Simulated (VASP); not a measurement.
ThSi3, 4 atoms in the cell. It takes space group Pm-3m (No. 221, cubic). The conventional cell has a = 4.254 Å, b = 4.254 Å, c = 4.254 Å, α = 90.00°, β = 90.00°, γ = 90.00°. Th (site symmetry m-3m) has 12 Si at 3.01 Å within 4.0 Å. Si (site symmetry 4/mmm) has 4 Th at 3.01 Å and 8 Si at 3.01 Å within 4.0 Å. 

| Property | Result |
| --- | --- |
| Program | VASP 6.6.1 |
| Task | single point |
| Functional | PBE |
| Potentials or basis | VASP PAW PBE potentials, release 64 (Th, Si) |
| Cutoff | 500 eV |
| k mesh | 4 × 4 × 4 |
| Occupations | gaussian, width 0.1 eV |
| Spin | no spin polarisation |
| Dipole correction | no |
| Further INCAR settings | ALGO = Normal; EDIFF = 1e-06; NBANDS = 20 |

Potentials or basis: VASP PAW PBE potentials, release 64 (Th, Si).

Launch:

```sh
$ cat potpaw_PBE.64/Th/POTCAR potpaw_PBE.64/Si/POTCAR > POTCAR
$ mpirun -np 1 vasp_std > vasp.out
```

Hardware: 1 thread of Intel Xeon 8259CL (shared host).

Question: Estimate the wall time of this run.

Answer: Wall time 18 s on 1 thread of Intel Xeon 8259CL, with other jobs on the host, peak memory 0.18 GiB. Counts: scf iterations 14, k points 10.
